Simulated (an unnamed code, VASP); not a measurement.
One calculation of ScAl2P3, two programs

```
Sc Al P
1.0
     3.67541    0.00000    0.00000
     0.00000    3.67541    0.00000
     0.00000    0.00000    8.38431
Sc Al P
1 2 3
Direct
  0.00000 0.00000 0.85648
  0.00000 0.00000 0.27347
  0.50000 0.50000 0.62058
  0.00000 0.00000 0.54569
  0.00000 0.50000 0.08313
  0.50000 0.00000 0.08313
```

Alike in both runs: functional PBE; k mesh 6 × 6 × 2; occupations gaussian, width 0.1 eV; no spin polarisation.

The unnamed code relaxed the structure, and its values are those at the end. VASP's run is a single point on that final structure, the one shown.

```csv
,VASP,unnamed code
version,VASP 6.6.1,unnamed code
potentials or method,"VASP PAW PBE potentials, release 64 (Sc_sv, Al, P)","scalar-relativistic, plane waves, PAW"
plane-wave cutoff (eV),520,420
valence electrons in the cell,32,32
```

```tsv
	VASP	unnamed code	unnamed code less VASP
gap on the k mesh at the Fermi level (eV)	none	none	-
pressure (GPa)	0.0	0.0	+0.01
rms of the force components (eV/Å)	0.009	0.003	-0.0065
```

A gap of «none» marks a metal or a gap that the smearing closes. The functional is the same, so the differences come from potentials, cutoffs and numerics.

The k mesh is coarse, so the values compare programs but aren't converged.

Time and hardware:

|  | unnamed code | VASP |
| --- | --- | --- |
| wall time | 55 s | not given |
| run on | 1 thread | 1 core |
| processor | Intel Xeon at 2.5 GHz (Skylake/Cascade Lake) | Intel Xeon Platinum 8375C (Ice Lake) |
| launch command | `dft run input.yaml --threads 1 --pin off --max-ram 2560MiB --backend cpu --events-out ev --progress --plain --runs-dir out` | `mpirun -np 1 vasp_std > vasp.out` |

Each time is that of a single run on a shared host, so it is rough. The unnamed code's time covers its whole relaxation, of 6 steps. The unnamed code was a development build. These times show the scale of the cost.
